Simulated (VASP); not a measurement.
# Fe (R-3) in VASP: further runs

Fe is run at these levels: PBE; tasks: single point.

All numbers are computed with VASP 6.6.1; they aren't measurements. Logs are shortened: lines on timing, memory, paths and dates and some standing lists are left out, and cuts for length are marked.

## 1. The cell of the first run

The structure is trigonal, space group R-3 (No. 148). Conventional cell: a = 8.655 Å, b = 8.655 Å, c = 3.397 Å, α = 90.00°, β = 90.00°, γ = 120.00°. Within 2.2 Å of Fe (site symmetry 1) lie 2 Fe at 1.66 Å.

## 2. Single point, PBE, collinear spin, ferromagnetic start

INCAR

```
SYSTEM = Fe
PREC = Accurate
ENCUT = 520
EDIFF = 1E-6
ISMEAR = 0
SIGMA = 0.1
LREAL = .FALSE.
LASPH = .TRUE.
NELM = 150
ALGO = Normal
ISIF = 2
LWAVE = .FALSE.
LCHARG = .FALSE.
ISPIN = 2
MAGMOM = 4 4 4 4 4 4
LORBIT = 11
LMAXMIX = 4
GGA = PE
NBANDS = 37
```

KPOINTS

```
Automatic mesh
0
G
  6 6 6
  0 0 0
```

POSCAR

```
Fe
1.0
    4.3275929355      2.4985369462      1.1322085892
   -4.3275929355      2.4985369462      1.1322085892
    0.0000000000     -4.9970738925      1.1322085892
Fe
6
Direct
    0.5845000000      0.3510000000      0.2465000000
    0.2465000000      0.5845000000      0.3510000000
    0.3510000000      0.2465000000      0.5845000000
    0.4155000000      0.6490000000      0.7535000000
    0.7535000000      0.4155000000      0.6490000000
    0.6490000000      0.7535000000      0.4155000000
```

Potentials or basis: VASP PAW PBE potentials, release 64 (Fe).

The run is started by

```sh
$ cat potpaw_PBE.64/Fe/POTCAR > POTCAR
$ mpirun -np 1 vasp_std > vasp.out
```

OUTCAR:

```text
SYSTEM = Fe
   PREC = Accurate
   ENCUT = 520
   EDIFF = 1E-6
   ISMEAR = 0
   LREAL = .FALSE.
   LASPH = .TRUE.
   NELM = 150
   ISIF = 2
   ISPIN = 2
   LORBIT = 11
   GGA = PE

 ion  position               nearest neighbor table
   1  0.584  0.351  0.246-   6 1.66   5 1.66   3 2.59   2 2.59   2 2.77   3 2.77   4 2.79   4 2.97
                             5 3.07   6 3.07   4 3.08
   2  0.246  0.584  0.351-   6 1.66   4 1.66   3 2.59   1 2.59   1 2.77   3 2.77   5 2.79   5 2.97
                             4 3.07   6 3.07   5 3.08
   3  0.351  0.246  0.584-   5 1.66   4 1.66   1 2.59   2 2.59   2 2.77   1 2.77   6 2.79   6 2.97
                             4 3.07   5 3.07   6 3.08
   4  0.416  0.649  0.754-   3 1.66   2 1.66   6 2.59   5 2.59   5 2.77   6 2.77   1 2.79   1 2.97
                             2 3.07   3 3.07   1 3.08
   5  0.754  0.416  0.649-   3 1.66   1 1.66   6 2.59   4 2.59   4 2.77   6 2.77   2 2.79   2 2.97
                             1 3.07   3 3.07   2 3.08
   6  0.649  0.754  0.416-   2 1.66   1 1.66   4 2.59   5 2.59   5 2.77   4 2.77   3 2.79   3 2.97
                             1 3.07   2 3.07   3 3.08

  LATTYP: Found a trigonal (rhomboedric) cell.
 ALAT       =     5.1237333826
 COS(alpha) =    -0.4267561602

  Lattice vectors:

 A1 = (   4.3275929355,   2.4985369462,   1.1322085892)
 A2 = (  -4.3275929355,   2.4985369462,   1.1322085892)
 A3 = (   0.0000000000,  -4.9970738925,   1.1322085892)

Analysis of symmetry for initial positions (statically):
=====================================================================
 Subroutine PRICEL returns:
 Original cell was already a primitive cell.

 Routine SETGRP: Setting up the symmetry group for a
 trigonal (rhombohedral) supercell.

 Subroutine GETGRP returns: Found  6 space group operations
 (whereof  6 operations were pure point group operations)
 out of a pool of 12 trial point group operations.

The static configuration has the point symmetry S_6 .

Analysis of symmetry for dynamics (positions and initial velocities):
=====================================================================
 Subroutine PRICEL returns:
 Original cell was already a primitive cell.

 Routine SETGRP: Setting up the symmetry group for a
 trigonal (rhombohedral) supercell.

 Subroutine GETGRP returns: Found  6 space group operations
 (whereof  6 operations were pure point group operations)
 out of a pool of 12 trial point group operations.

The dynamic configuration has the point symmetry S_6 .

Analysis of structural, dynamic, and magnetic symmetry:
=====================================================================
 Subroutine PRICEL returns:
 Original cell was already a primitive cell.

 Routine SETGRP: Setting up the symmetry group for a
 trigonal (rhombohedral) supercell.

 Subroutine GETGRP returns: Found  6 space group operations
 (whereof  6 operations were pure point group operations)
 out of a pool of 12 trial point group operations.

The overall configuration has the point symmetry S_6 .

 Subroutine INISYM returns: Found  6 space group operations
 (whereof  6 operations are pure point group operations),
 and found     1 'primitive' translations

----------------------------------------------------------------------------------------

                                     Primitive cell

  volume of cell :      73.4531

  direct lattice vectors                    reciprocal lattice vectors
     4.327592936  2.498536946  1.132208589     0.115537669  0.066705704  0.294409826
    -4.327592936  2.498536946  1.132208589    -0.115537669  0.066705704  0.294409826
     0.000000000 -4.997073892  1.132208589     0.000000000 -0.133411409  0.294409826

  length of vectors
     5.123733383  5.123733383  5.123733383     0.323227086  0.323227086  0.323227086

  position of ions in fractional coordinates (direct lattice)
     0.584500000  0.351000000  0.246500000
     0.246500000  0.584500000  0.351000000
     0.351000000  0.246500000  0.584500000
     0.415500000  0.649000000  0.753500000
     0.753500000  0.415500000  0.649000000
     0.649000000  0.753500000  0.415500000

  ion indices of the primitive-cell ions
   primitive index   ion index
                 1           1
[... 58 lines left out ...]
 [... further k-points ...]
   k-points           NKPTS =     40   k-points in BZ     NKDIM =     40   number of bands    NBANDS=     37
   number of dos      NEDOS =    301   number of ions     NIONS =      6
   total plane-waves  NPLWV =  64000
   dimension x,y,z NGX =    40 NGY =   40 NGZ =   40
   dimension x,y,z NGXF=    80 NGYF=   80 NGZF=   80
   ions per type =               6
   NGX,Y,Z   is equivalent  to a cutoff of  12.98, 12.98, 12.98 a.u.
   NGXF,Y,Z  is equivalent  to a cutoff of  25.96, 25.96, 25.96 a.u.
 SYSTEM =  Fe
   PREC   = accura    normal or accurate (medium, high low for compatibility)
   ISTART =      0    job   : 0-new  1-cont  2-samecut
   ICHARG =      2    charge: 1-file 2-atom 10-const
   ISPIN  =      2    spin polarized calculation?
   LNONCOLLINEAR =      F non collinear calculations
   LSORBIT =      F    spin-orbit coupling
   LASPH  =      T    aspherical Exc in radial PAW
   ENCUT  =  520.0 eV  38.22 Ry    6.18 a.u.   9.53  9.53  9.53*2*pi/ulx,y,z
   NELM   =    150;   NELMIN=  2; NELMDL= -5     # of ELM steps
   EDIFF  = 0.1E-05   stopping-criterion for ELM
   LREAL  =      F    real-space projection
   EDIFFG = 0.1E-04   stopping-criterion for IOM
   NSW    =      0    number of steps for IOM
   IBRION =     -1    ionic relax: 0-MD 1-quasi-New 2-CG
   NFREE  =      0    steps in history (QN), initial steepest desc. (CG)
   ISIF   =      2    stress and relaxation
   ISYM   =      2    0-nonsym 1-usesym 2-fastsym
   POTIM  = 0.5000    time-step for ionic-motion
   TEBEG  =    0.0;   TEEND  =   0.0 temperature during run
   PSTRESS=    0.0 pullay stress
   NELECT =      48.0000    total number of electrons
   NUPDOWN=      -1.0000    fix difference up-down
   EMIN   =  10.00;   EMAX   =-10.00  energy-range for DOS
   EFERMI =   0.00;   METHOD = LEGACY
   ISMEAR =     0;   SIGMA  =   0.10  broadening in eV -4-tet -1-fermi 0-gaus
   EFERMI_NEDOS =   21; number of points for ismear=-14 and -15
   IALGO  =     38    algorithm
   IMIX   =      4    mixing-type and parameters
     AMIX     =   0.40;   BMIX     =  1.00
     AMIX_MAG =   1.60;   BMIX_MAG =  1.00
  volume/ion in A,a.u.               =      12.24        82.61
  Fermi-wavevector in a.u.,A,eV,Ry     =   1.420644  2.684628 27.459681  2.018230
  Thomas-Fermi vector in A             =   2.541538
   LORBIT       =     11    0 simple, 1 ext, 2 COOP (PROOUT), +10 PAW based schemes
   GGA     = PE    functional components
   LHFCALC =     F    Hartree Fock is set to
   AEXX    =    0.0000 exact exchange contribution
   IVDW    =     0    specifies the selected vdW correction
   LEPSILON=     F    determine dielectric tensor
   LRPA    =     F    only Hartree local field effects (RPA)
 spin polarized calculation
 Gauss-broadening in eV      SIGMA  =   0.10
  energy-cutoff  :      520.00
  volume of cell :       73.45
 maximum number of plane-waves:      1994
 NGX is ok and might be reduce to    40
   NGX = 19   NGY = 19   NGZ = 19

 number of electron      48.0000002 magnetization      10.4594556

 number of electron      48.0000000 magnetization       1.4551866

 Free energy of the ion-electron system (eV)
  ---------------------------------------------------
  ext. energy  EPLUGINS =         0.00000000
  ---------------------------------------------------
  free energy    TOTEN  =       -30.56426630 eV

  energy without entropy =      -30.52592166  energy(sigma->0) =      -30.54509398

 E-fermi :   5.6968     XC(G=0): -12.3078

 val. band max:        5.6943502452   @ k =   0.5000   0.5000  -0.0000
 cond. band min:       5.7054298266   @ k =  -0.3333   0.5000   0.1667
 fundamental gap:      0.0110795814
 Fermi energy:         5.6968304582

 spin component 1

 k-point     1 :       0.0000    0.0000    0.0000
  band No.  band energies     occupation
      1      -2.3525      1.00000
      2      -1.2094      1.00000
      3      -0.2379      1.00000
      4      -0.2379      1.00000
      5      -0.0514      1.00000
      6      -0.0514      1.00000
[... 925 lines left out ...]
     35      11.3330      0.00000
     36      13.4879      0.00000

 [... further k-points ...]

 spin component 2

 k-point     1 :       0.0000    0.0000    0.0000
  band No.  band energies     occupation
      1      -2.2754      1.00000
      2      -1.0711      1.00000
      3      -0.0763      1.00000
      4      -0.0763      1.00000
      5       0.1037      1.00000
      6       0.1037      1.00000
[... 925 lines left out ...]
     35      11.4375      0.00000
     36      13.6153      0.00000

 [... further k-points ...]

 [bands above 36 left out]

------------------------ aborting loop because EDIFF is reached ----------------------------------------

  FORCE on cell =-STRESS in cart. coord.  units (eV):
  Direction    XX          YY          ZZ          XY          YZ          ZX
  --------------------------------------------------------------------------------------
  -------------------------------------------------------------------------------------
  Total       42.1977767     42.1977767     14.2337892      0.0000010     -0.0000000      0.0000000
  in kB      920.4289663    920.4289663    310.4711406      0.0000228     -0.0000000      0.0000000
  external PRESSURE =     717.1096911 kB  Pullay stress =       0.0000000 kB

 VOLUME and BASIS-vectors are now :
 -----------------------------------------------------------------------------
  energy-cutoff  :      520.00
  volume of cell :       73.45
      direct lattice vectors                 reciprocal lattice vectors
     4.327592936  2.498536946  1.132208589     0.115537669  0.066705704  0.294409826
    -4.327592936  2.498536946  1.132208589    -0.115537669  0.066705704  0.294409826
     0.000000000 -4.997073892  1.132208589     0.000000000 -0.133411409  0.294409826

 POSITION                                       TOTAL-FORCE (eV/Angst)
 -----------------------------------------------------------------------------------
      1.01049      1.10560      1.33827         7.038539      7.848089    -10.548194
     -1.46273      0.32231      1.33827       -10.315914      2.171509    -10.548194
      0.45223     -1.42791      1.33827         3.277375    -10.019598    -10.548194
     -1.01049     -1.10560      2.05836        -7.038539     -7.848089     10.548194
      1.46273     -0.32231      2.05836        10.315914     -2.171509     10.548194
     -0.45223      1.42791      2.05836        -3.277375     10.019598     10.548194
 -----------------------------------------------------------------------------------
    total drift:                               -0.000000     -0.000000     -0.000000

  FREE ENERGIE OF THE ION-ELECTRON SYSTEM (eV)
  ---------------------------------------------------
  free  energy   TOTEN  =       -30.5642662976 eV

  energy  without entropy=      -30.5259216553  energy(sigma->0) =      -30.54509398

 total charge

# of ion       s       p       d       tot
------------------------------------------
    1        0.545   0.539   6.971   8.055
    2        0.545   0.539   6.971   8.055
    3        0.545   0.539   6.971   8.055
    4        0.545   0.539   6.971   8.055
    5        0.545   0.539   6.971   8.055
    6        0.545   0.539   6.971   8.055
--------------------------------------------------
tot          3.273   3.235  41.824  48.332

 magnetization (x)

# of ion       s       p       d       tot
------------------------------------------
    1        0.008   0.007   0.213   0.227
    2        0.008   0.007   0.213   0.227
    3        0.008   0.007   0.213   0.227
    4        0.008   0.007   0.213   0.227
    5        0.008   0.007   0.213   0.227
    6        0.008   0.007   0.213   0.227
--------------------------------------------------
tot          0.048   0.040   1.277   1.364
```

Run time: 2.3 min. Hardware: 1 thread of Intel Xeon 6975P-C (Granite Rapids), shared host; peak memory 0.37 GiB.

Results:

| Item | Value |
| --- | --- |
| Free energy | -30.5643 eV |
| Pressure | 71.7 GPa |
| Largest force | 14.913 eV/Å |
| Net moment | 1.46 μB per cell |
| Site moments | Fe +0.23 μB |

Forces on the atoms (eV/Å):
```
Fe    7.039   7.848 -10.548
Fe  -10.316   2.172 -10.548
Fe    3.277 -10.020 -10.548
Fe   -7.039  -7.848  10.548
Fe   10.316  -2.172  10.548
Fe   -3.277  10.020  10.548
```

Stress tensor (GPa, compression positive):
```
92.04  0.00  0.00
 0.00 92.04  0.00
 0.00  0.00 31.05
```

Caveat: atoms lie so close that the PAW spheres overlap strongly, which falsifies energies and pressures; the cell stands under pressure; forces of over 1 eV/Å act on the atoms, so gaps and moduli don't describe the material at rest.

## 3. Single point, PBE

This run uses another cell than the first one, of 11.02 Å³/atom.

INCAR

```
PREC = Accurate
ENCUT = 520
EDIFF = 1E-7
ISMEAR = 0
SIGMA = 0.1
LREAL = False
LASPH = True
NELM = 100
ALGO = Normal
ISIF = 2
LWAVE = False
LCHARG = True
GGA = PE
LELF = True
LVHAR = True
NBANDS = 33
```

KPOINTS

```
regular mesh
0
Gamma
  15 15 15
```

POSCAR

```
Fe
1.0
    4.8526767651      2.8016942366      0.8108812728
   -4.8526767651      2.8016942366      0.8108812728
    0.0000000000     -5.6033884732      0.8108812728
Fe
6
Direct
    0.4685550537      0.2218340068      0.0666157755
    0.0666157755      0.4685550537      0.2218340068
    0.2218340068      0.0666157755      0.4685550537
    0.5314449463      0.7781659932      0.9333842245
    0.9333842245      0.5314449463      0.7781659932
    0.7781659932      0.9333842245      0.5314449463
```

Potentials or basis: VASP PAW PBE potentials, release 64 (Fe).

The run is started by

```sh
$ cat potpaw_PBE.64/Fe/POTCAR > POTCAR
$ mpirun -np 1 vasp_std > vasp.out
```

Run time: 18 min. Hardware: 1 thread of Intel Xeon 6975P-C (Granite Rapids), shared host; peak memory 0.93 GiB.

The run converged. Its results:

| Item | Value |
| --- | --- |
| Free energy | -46.7995 eV |
| Pressure | -0.7 GPa |
| Largest force | 0.009 eV/Å |
| Band gap on the k mesh | zero (bands 24 and 25 overlap by 0.97 eV) |

Forces on the atoms (eV/Å):
```
Fe  -0.008 -0.004 -0.002
Fe   0.008 -0.005 -0.002
Fe   0.000  0.009 -0.002
Fe   0.008  0.004  0.002
Fe  -0.008  0.005  0.002
Fe   0.000 -0.009  0.002
```

Stress tensor (GPa, compression positive):
```
-0.77  0.00  0.00
 0.00 -0.77  0.00
 0.00  0.00 -0.50
```

Levels at points of the mesh, in eV from the Fermi level:
```
           k point  band 21  band 22  band 23  band 24  band 25  band 26  band 27  band 28  band 29  band 30
(0.00, 0.00, 0.00)    -0.91    -0.91    -0.50    -0.38    -0.38     0.50     0.50     0.56     0.56     0.89
```

Caveat: the run has no spin polarisation.
